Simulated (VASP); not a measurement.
ScGa3N2, 6 atoms in the cell. Symmetry: P4mm, No. 99, tetragonal system. Conventional cell: a = 4.058 Å, b = 4.058 Å, c = 7.111 Å, α = 90.00°, β = 90.00°, γ = 90.00°. Within 3.1 Å of Sc (site symmetry 4mm) lie 4 N at 2.35 Å. Within 3.1 Å of Ga (site symmetry 2mm) lie 1 N at 2.31 Å and 6 Ga at 2.87 to 2.94 Å. Within 3.9 Å of Ga (site symmetry 4mm) lie 4 Ga at 2.94 Å and 4 Sc at 3.23 Å and 4 N at 3.35 Å. Within 3.1 Å of N (site symmetry 2mm) lie 1 Ga at 2.31 Å and 2 Sc at 2.35 Å and 4 N at 2.87 Å. The cell was generated, and may not be a known phase.

| Property | Result |
| --- | --- |
| Program | VASP 6.6.1 |
| Task | relaxation of cell and atoms |
| Functional | PBE |
| Potentials or basis | VASP PAW PBE potentials, release 64 (Sc_sv, Ga_d, N) |
| Cutoff | 600 eV |
| k mesh | 4 × 4 × 4 |
| Occupations | gaussian, width 0.1 eV |
| Spin | no spin polarisation |
| Dipole correction | no |
| Further INCAR settings | ALGO = Normal; EDIFF = 1e-07; IBRION = 2; EDIFFG = -0.04; NSW = 90; ISIF = 3 |

Potentials or basis: VASP PAW PBE potentials, release 64 (Sc_sv, Ga_d, N).

Run with:

```sh
$ cat potpaw_PBE.64/Sc_sv/POTCAR potpaw_PBE.64/Ga_d/POTCAR potpaw_PBE.64/N/POTCAR > POTCAR
$ mpirun -np 1 vasp_std > vasp.out
```

Hardware: 1 thread of Intel(R) Xeon(R) 6975P-C (Granite Rapids), with other jobs on the host.

Task: How long does it take, and how much memory?

Result: Wall time 38 min on 1 thread of Intel(R) Xeon(R) 6975P-C (Granite Rapids) (shared host), peak memory 0.31 GiB. Counts: scf iterations 668, k points 18, ion steps 67.
